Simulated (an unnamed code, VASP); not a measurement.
**One calculation of SiO2, two programs**

File POSCAR:

```
SiO2
1.0
    4.1847652134      0.0000000000      0.0000000000
    0.0000000000      4.1847652134      0.0000000000
    0.0000000000      0.0000000000      2.6684166556
Si O
2 4
Direct
    0.0000000000      0.0000000000      0.0000000000
    0.5000000000      0.5000000000      0.5000000000
    0.3061025507      0.3061025507      0.0000000000
    0.1938974493      0.8061025507      0.5000000000
    0.6938974493      0.6938974493      0.0000000000
    0.8061025507      0.1938974493      0.5000000000
```

The input INCAR.step1:

```
SYSTEM = SiO2
ALGO     = Normal         ! electronic algorithm
EDIFF    = 1E-4           ! SCF threshold, eV
ENCUT    = 520            ! plane-wave cutoff, eV
GGA      = PE             ! functional
ISMEAR   = 0              ! smearing method
LASPH    = .True.         ! aspherical terms in the spheres
LCHARG   = .False.        ! write CHGCAR
LREAL    = .False.        ! projectors in reciprocal space
LWAVE    = .True.         ! write WAVECAR
NBANDS   = 25             ! bands
NELM     = 80             ! most SCF steps
PREC     = Accurate       ! precision mode
SIGMA    = 0.02           ! smearing width, eV
```

Contents of INCAR.step2:

```
SYSTEM = SiO2
ALGO     = Normal         ! electronic algorithm
EDIFF    = 1E-7           ! SCF threshold, eV
ENCUT    = 520            ! plane-wave cutoff, eV
ISIF     = 2              ! what is computed and relaxed
ISMEAR   = 0              ! smearing method
ISTART   = 1            
LASPH    = .True.         ! aspherical terms in the spheres
LCHARG   = .True.         ! write CHGCAR
LELF     = .True.         ! ELF
LMIXTAU  = .True.       
LREAL    = .False.        ! projectors in reciprocal space
LVHAR    = .True.       
LWAVE    = .False.        ! write WAVECAR
METAGGA  = R2SCAN         ! meta-GGA
NBANDS   = 25             ! bands
NELM     = 80             ! most SCF steps
PREC     = Accurate       ! precision mode
SIGMA    = 0.02           ! smearing width, eV
```

File KPOINTS:

```
k-points
0
Gamma
  6 6 8
  0 0 0
```

Input for the unnamed code:

```yaml
crystal:
  lattice:
    - [4.1847652134, 0.0, 0.0]
    - [0.0, 4.1847652134, 0.0]
    - [0.0, 0.0, 2.6684166556]
  atoms:
    - { symbol: Si, position: [0.0, 0.0, 0.0] }
    - { symbol: Si, position: [0.5, 0.5, 0.5] }
    - { symbol: O, position: [0.3061025507, 0.3061025507, 0.0] }
    - { symbol: O, position: [0.1938974493, 0.8061025507, 0.5] }
    - { symbol: O, position: [0.6938974493, 0.6938974493, 0.0] }
    - { symbol: O, position: [0.8061025507, 0.1938974493, 0.5] }
basis:
  ecutwfc: 500
kpoints:
  mp_grid: { grid: [6, 6, 8] }
  band_path:
    path:
      - [[0.0, 0.0, 0.0], [0.0, 0.5, 0.0], [0.5, 0.5, 0.0], [0.0, 0.0, 0.0], [0.0, 0.0, 0.5], [0.0, 0.5, 0.5], [0.5, 0.5, 0.5], [0.0, 0.0, 0.5]]
      - [[0.0, 0.5, 0.0], [0.0, 0.5, 0.5]]
      - [[0.5, 0.5, 0.0], [0.5, 0.5, 0.5]]
    npoints: 10
hamiltonian:
  xc: r2scan
  pseudopotentials: { kind: paw, paw: { folder: soft_1 } }
scf:
  occupations: { method: gaussian, width: 0.02 }
  n_extra_bands: 9
output:
  forces: true
  stress: true
  eigenvalues: true
```

Alike in both runs: task single point; functional r2SCAN; k mesh 6 × 6 × 8; occupations gaussian, width 0.02 eV; no spin polarisation.

```csv
,VASP,unnamed code
version,VASP 6.6.1,unnamed code
potentials or method,"VASP PAW PBE potentials, release 64 (Si, O)","scalar-relativistic, plane waves, PAW"
plane-wave cutoff (eV),520,500
valence electrons in the cell,32,32
```

```tsv
	VASP	unnamed code	unnamed code less VASP
gap on the k mesh at the Fermi level (eV)	6.52	6.53	+0.012
least direct gap on the mesh (eV)	6.52	6.53	+0.012
pressure (GPa)	0.5	0.0	-0.53
traceless stress, the component that is largest in VASP (GPa)	0.63	0.00	-0.631
rms of the force components (eV/Å)	0.011	0.000	-0.0112
```

VASP's potentials were made for PBE, not for r2SCAN. Atom by atom the forces differ by 0.011 eV/Å (rms over components).

Run times:

|  | unnamed code | VASP |
| --- | --- | --- |
| wall time | 3.5 s | not given |
| run on | 4 threads | 1 core |
| processor | Intel Xeon Platinum 8259CL (Skylake/Cascade Lake) | AMD EPYC 7R43 (Zen 3) |
| launch command | `dft run input.yaml --threads 4 --pin off --max-ram 12288MiB --backend cpu --events-out ev --progress --plain --runs-dir out` | `mpirun -np 1 vasp_std > vasp.out` |

Each time is that of a single run on a host shared with other jobs, which can slow it. A time includes anything else that the run computed. The unnamed code was a development build.
